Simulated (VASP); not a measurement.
# SiC (Imm2) in VASP: a series of runs, part 2 of 2

VASP 6.6.1. The steps go on from the part before.

## Step 3: Single point, r2SCAN (strain +0.0225 x Voigt [0, 0, 0, 0, 1, 0])

The input, POSCAR:

```
SiC
1.0
    0.0244575000      2.1740000000      2.1740000000
    2.1984575000      0.0000000000      2.1984575000
    2.1740000000      2.1740000000      0.0244575000
Si C
1 1
Direct
    0.0000000000      0.0000000000      0.0000000000
    0.7500000000      0.7500000000      0.7500000000
```

The input, INCAR.step1:

```
PREC = Accurate ; ENCUT = 520
ISMEAR = 0 ; SIGMA = 0.05
LREAL = F ; LASPH = T
NELM = 80 ; NBANDS = 11
GGA = PE ; ALGO = Normal
EDIFF = 1E-4 ; LWAVE = T
LCHARG = F
```

The input, INCAR.step2:

```
PREC = Accurate ; ENCUT = 520
EDIFF = 1E-7 ; ISMEAR = 0
SIGMA = 0.05 ; LREAL = F
LASPH = T ; NELM = 80
ALGO = Normal ; ISIF = 2
LWAVE = F ; LCHARG = F
METAGGA = R2SCAN ; LMIXTAU = T
NBANDS = 11 ; ISTART = 1
```

The input, KPOINTS:

```
Automatic mesh
0
Gamma
  12 12 12
```

Potentials or basis: VASP PAW PBE potentials, release 64 (Si, C).

Started as:

```console
$ cat potpaw_PBE.64/Si/POTCAR potpaw_PBE.64/C/POTCAR > POTCAR
$ cp INCAR.step1 INCAR
$ mpirun -np 1 vasp_std > vasp.out
$ cp INCAR.step2 INCAR
$ mpirun -np 1 vasp_std > vasp.out
```

OUTCAR:

```text
PREC = Accurate
   ENCUT = 520
   EDIFF = 1E-7
   ISMEAR = 0
   LREAL = F
   LASPH = T
   NELM = 80
   ISIF = 2
   METAGGA = R2SCAN
   ISTART = 1

 ion  position               nearest neighbor table
   1  0.000  0.000  0.000-   2 1.87   2 1.87   2 1.90   2 1.90
   2  0.750  0.750  0.750-   1 1.87   1 1.87   1 1.90   1 1.90

  LATTYP: Found a body centered orthorhombic cell.
 ALAT       =     3.0399121564
 B/A-ratio  =     1.0227560051
 C/A-ratio  =     1.4303044879

[... 524 lines left out ...]

------------------------ aborting loop because EDIFF is reached ----------------------------------------

  FORCE on cell =-STRESS in cart. coord.  units (eV):
  Direction    XX          YY          ZZ          XY          YZ          ZX
  --------------------------------------------------------------------------------------
  -------------------------------------------------------------------------------------
  Total        0.1694504      0.1540264      0.1694504      0.0000000      0.0000000     -0.8364691
  in kB       13.2129441     12.0102548     13.2129441      0.0000000      0.0000000    -65.2239108
  external PRESSURE =      12.8120477 kB  Pullay stress =       0.0000000 kB

 VOLUME and BASIS-vectors are now :
 -----------------------------------------------------------------------------
  energy-cutoff  :      520.00
  volume of cell :       20.55
      direct lattice vectors                 reciprocal lattice vectors
     0.024457500  2.174000000  2.174000000    -0.232607636  0.229990800  0.232607636
     2.198457500  0.000000000  2.198457500     0.227432188 -0.229990800  0.227432188
     2.174000000  2.174000000  0.024457500     0.232607636  0.229990800 -0.232607636

 POSITION                                       TOTAL-FORCE (eV/Angst)
 -----------------------------------------------------------------------------------
      0.00000      0.00000      0.00000         0.000000     -0.177884      0.000000
      3.29769      3.26100      3.29769        -0.000000      0.177884     -0.000000
 -----------------------------------------------------------------------------------
    total drift:                                0.000001     -0.000127      0.000001

  FREE ENERGIE OF THE ION-ELECTRON SYSTEM (eV)
  ---------------------------------------------------
  free  energy   TOTEN  =       -19.3172483686 eV

  energy  without entropy=      -19.3172483686  energy(sigma->0) =      -19.31724837
```

OUTCAR.step1:

```text
PREC = Accurate
   ENCUT = 520
   ISMEAR = 0
   LREAL = F
   LASPH = T
[... 558 lines left out ...]
 -----------------------------------------------------------------------------------
      0.00000      0.00000      0.00000         0.000000     -0.196209      0.000000
      3.29769      3.26100      3.29769        -0.000000      0.196209     -0.000000
 -----------------------------------------------------------------------------------
    total drift:                               -0.000000     -0.000128     -0.000000

  FREE ENERGIE OF THE ION-ELECTRON SYSTEM (eV)
  ---------------------------------------------------
  free  energy   TOTEN  =       -15.0450940206 eV

  energy  without entropy=      -15.0450940206  energy(sigma->0) =      -15.04509402
```

OSZICAR.step1:

```text
N       E                     dE             d eps       ncg     rms          rms(c)
DAV:   1     0.327440383110E+01    0.32744E+01   -0.39683E+03  6440   0.615E+02
DAV:   2    -0.163291816958E+02   -0.19604E+02   -0.18648E+02  7683   0.109E+02
DAV:   3    -0.169207947183E+02   -0.59161E+00   -0.59053E+00  7564   0.157E+01
DAV:   4    -0.169230030983E+02   -0.22084E-02   -0.22082E-02  7132   0.122E+00
DAV:   5    -0.169230128308E+02   -0.97325E-05   -0.97324E-05  7570   0.755E-02    0.889E+00
DAV:   6    -0.151046271111E+02    0.18184E+01   -0.65103E+00  6943   0.114E+01    0.395E+00
DAV:   7    -0.150526972346E+02    0.51930E-01   -0.39508E-01  7417   0.359E+00    0.180E+00
DAV:   8    -0.150448771122E+02    0.78201E-02   -0.20588E-02  6976   0.955E-01    0.173E-01
DAV:   9    -0.150449835911E+02   -0.10648E-03   -0.16480E-03  7757   0.234E-01    0.113E-01
DAV:  10    -0.150450912216E+02   -0.10763E-03   -0.23528E-04  6757   0.939E-02    0.269E-02
DAV:  11    -0.150450940206E+02   -0.27990E-05   -0.38388E-05  3707   0.335E-02
   1 F= -.15045094E+02 E0= -.15045094E+02  d E =-.342105E-11
```

It took 6.6 min on 1 thread of AMD EPYC 7R43 (Zen 3), shared host; peak memory 0.15 GiB.

What came out:

| Quantity | Value |
| --- | --- |
| Free energy | -19.3172 eV |
| Pressure | 1.3 GPa |
| Largest force | 0.178 eV/Å |
| Band gap on the k mesh | 1.63 eV (least direct gap 4.86 eV) |

Forces on the atoms (eV/Å):
```
Si   0.000 -0.178  0.000
C    0.000  0.178  0.000
```

Stress tensor (GPa, compression positive):
```
 1.32  0.00 -6.52
 0.00  1.20  0.00
-6.52  0.00  1.32
```

Levels at points of the mesh, in eV from the valence-band top:
```tsv
k point	band 2	band 3	band 4	band 5	band 6	band 7
(0.00, 0.00, 0.00)	-0.13	-0.07	0.00	6.72	7.56	7.97
(0.50, 0.00, 0.00)	-8.90	-1.25	-1.24	5.81	7.49	7.74
(0.00, 0.50, 0.00)	-8.95	-1.12	-1.10	6.15	7.69	7.94
(0.50, 0.50, 0.00)	-8.14	-3.41	-3.41	1.65	4.78	15.06
(0.50, 0.00, 0.50)	-8.14	-3.59	-3.23	1.63	4.81	15.11
```

Caveat: the cell differs from its parent crystal (strain +0.0225 x Voigt [0, 0, 0, 0, 1, 0]); the PAW data sets were made with another functional, which shifts forces and pressure a little. A k mesh can miss the band edges.

## Step 4: Single point, r2SCAN (strain +0.0075 x Voigt [0, 0, 0, 0, 1, 0])

The input, POSCAR:

```
SiC
1.0
    0.0081525000      2.1740000000      2.1740000000
    2.1821525000      0.0000000000      2.1821525000
    2.1740000000      2.1740000000      0.0081525000
Si C
1 1
Direct
    0.0000000000      0.0000000000      0.0000000000
    0.7500000000      0.7500000000      0.7500000000
```

The input, INCAR.step1:

```
  ALGO = Normal
  EDIFF = 1E-4
  ENCUT = 520
  GGA = PE
  ISMEAR = 0
  LASPH = T
  LCHARG = F
  LREAL = F
  LWAVE = T
  NBANDS = 11
  NELM = 100
  PREC = Accurate
  SIGMA = 0.05
```

The input, INCAR.step2:

```
  ALGO = Normal
  EDIFF = 1E-6
  ENCUT = 520
  ISIF = 2
  ISMEAR = 0
  ISTART = 1
  LASPH = T
  LCHARG = F
  LMIXTAU = T
  LREAL = F
  LWAVE = F
  METAGGA = R2SCAN
  NBANDS = 11
  NELM = 100
  PREC = Accurate
  SIGMA = 0.05
```

The input, KPOINTS:

```
k-points
0
Gamma
  12 12 12
```

Started as:

```console
$ cat potpaw_PBE.64/Si/POTCAR potpaw_PBE.64/C/POTCAR > POTCAR
$ cp INCAR.step1 INCAR
$ mpirun -np 1 vasp_std > vasp.out
$ cp INCAR.step2 INCAR
$ mpirun -np 1 vasp_std > vasp.out
```

It took 4.9 min on 1 thread of AMD EPYC 7R43 (Zen 3), shared host; peak memory 0.15 GiB.

It converged, with:

| Quantity | Value |
| --- | --- |
| Free energy | -19.3256 eV |
| Pressure | 1.1 GPa |
| Largest force | 0.059 eV/Å |
| Band gap on the k mesh | 1.70 eV (least direct gap 5.00 eV) |

Forces on the atoms (eV/Å):
```
Si   0.000 -0.059  0.000
C    0.000  0.059  0.000
```

Stress tensor (GPa, compression positive):
```
 1.15  0.00 -2.17
 0.00  1.14  0.00
-2.17  0.00  1.15
```

Levels at points of the mesh, in eV from the valence-band top:
```
           k point  band 2  band 3  band 4  band 5  band 6  band 7
(0.00, 0.00, 0.00)   -0.04   -0.02    0.00    6.88    7.79    7.90
(0.50, 0.00, 0.00)   -8.87   -1.15   -1.15    5.98    7.68    7.77
(0.00, 0.50, 0.00)   -8.89   -1.11   -1.11    6.09    7.75    7.83
(0.50, 0.50, 0.00)   -8.09   -3.37   -3.37    1.70    4.83   15.18
(0.50, 0.00, 0.50)   -8.09   -3.43   -3.31    1.70    4.83   15.18
```

Caveat: the cell differs from its parent crystal (strain +0.0075 x Voigt [0, 0, 0, 0, 1, 0]); the PAW data sets were made with another functional, which shifts forces and pressure a little. A k mesh can miss the band edges.

## Step 5: Summary

| cell | gap on the mesh (eV) | pressure (GPa) | largest force (eV/Å) |
| --- | --- | --- | --- |
| a = 3.075, b = 3.132 Å, angles 59.4, 58.8, 59.4°, 2 atoms | 1.55 | 1.6 | 0.30 |
| a = 3.075, b = 3.109 Å, angles 59.6, 59.3, 59.6°, 2 atoms | 1.63 | 1.3 | 0.18 |
| a = 3.075, b = 3.086 Å, angles 59.9, 59.8, 59.9°, 2 atoms | 1.70 | 1.1 | 0.06 |

Alike in all rows: task single point; level r2SCAN; potentials or basis VASP PAW PBE potentials, release 64 (Si, C); no spin polarisation; k mesh 12 × 12 × 12; cutoff (eV) 520; smearing gaussian 0.05 eV.

Caveats: the PAW data sets were made with another functional, which shifts forces and pressure a little.

Total energies depend on the potentials used, so only differences within one code and one set of settings carry meaning.
